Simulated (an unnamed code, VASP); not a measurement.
## AlGa2P3: VASP beside the unnamed code

```xyz
12
Lattice="3.8831 0.0000 0.0000 -1.9416 3.3629 0.0000 0.0000 0.0000 19.1777" Properties=species:S:1:pos:R:3 pbc="T T T"
Al    1.9416    1.1210   15.9749
Al    0.0000    2.2419    6.3861
Ga    1.9416    1.1210    3.1985
Ga    1.9416    1.1210    9.5903
Ga    0.0000    2.2419    0.0014
Ga    0.0000    2.2419   12.7873
P     1.9416    1.1210    5.5924
P     1.9416    1.1210   11.9820
P     1.9416    1.1210   18.3675
P     0.0000    2.2419    2.3931
P     0.0000    2.2419    8.7787
P     0.0000    2.2419   15.1812
```

Alike in both runs: task single point; functional PBE; k mesh 6 × 6 × 1; occupations gaussian, width 0.1 eV; no spin polarisation.

```csv
,VASP,unnamed code
version,VASP 6.6.1,unnamed code
potentials or method,"VASP PAW PBE potentials, release 64 (Al, Ga_d, P)","scalar-relativistic, plane waves, PAW"
plane-wave cutoff (eV),520,420
valence electrons in the cell,88,88
```

The unnamed code gave:

* gap on the k mesh at the Fermi level (eV): 1.42
* least direct gap on the mesh (eV): 1.54
* pressure (GPa): 0.1

Q: What did VASP give for the same quantities?

A: gap on the k mesh at the Fermi level (eV): 1.42; least direct gap on the mesh (eV): 1.54; pressure (GPa): 0.0.

Run times:

|  | VASP | unnamed code |
| --- | --- | --- |
| wall time | not given | 1.2 s |
| run on | 1 core | 4 threads |
| processor | AMD EPYC 7R13 (Zen 3) | AMD EPYC 9R45 (Zen 5) |
| launch command | `mpirun -np 1 vasp_std > vasp.out` | `dft run input.yaml --threads 4 --pin off --max-ram 8192MiB --backend cpu --events-out ev --progress --plain --runs-dir out` |

Each time is that of a single run on a host shared with other jobs, which can slow it. A time includes anything else that the run computed. The unnamed code was a development build.
